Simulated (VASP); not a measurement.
InSb:

```xyz
2
Lattice="0.0000 3.2795 3.2795 3.2795 0.0000 3.2795 3.2795 3.2795 0.0000" Properties=species:S:1:pos:R:3 pbc="T T T"
In    0.0000    0.0000    0.0000
Sb    1.6398    1.6398    1.6398
```

Base run:

* Program: VASP 6.6.1
* Functional: PBE-based global hybrid with 50 % exact exchange
* Potentials or basis: VASP PAW PBE potentials, release 64 (In_d, Sb)
* Cutoff: 400 eV
* k mesh: 4 × 4 × 4
* Occupations: fermi-dirac, width 0.02 eV
* Spin: no spin polarisation

Its results: band gap on the k mesh 2.76 eV; pressure -3.8 GPa.

The run is repeated on the same cell with these changes: functional from PBE-based global hybrid with 50 % exact exchange to PBEsol; cutoff from 400 eV to 500 eV; further incar settings from ALGO = Normal; EDIFF = 1e-06; NBANDS = 16 to ALGO = Normal; EDIFF = 1e-06; NBANDS = 16; ISYM = 0. What comes out?

Band gap on the k mesh zero (filled and empty bands touch); pressure -0.3 GPa.

Caveats: some runs use coarse meshes; the PAW data sets were made with another functional, which shifts forces and pressure a little; spin-orbit coupling is left out, which moves the levels of the heavy elements; the cell stands under tension (at least some runs); semilocal functionals underestimate gaps, and a narrow one can read as zero (at least some runs).

Timing: of two timed runs behind this (inputs of 2 atoms), the shorter needed 34 s of wall time and the longer 16 min, on one MPI rank of Intel Xeon (Emerald Rapids) or Intel Xeon 8481C. For example: PBEsol single point, 34 s. Launch command: `mpirun -np 1 vasp_std > vasp.out`. The hosts were shared, so the times are rough.
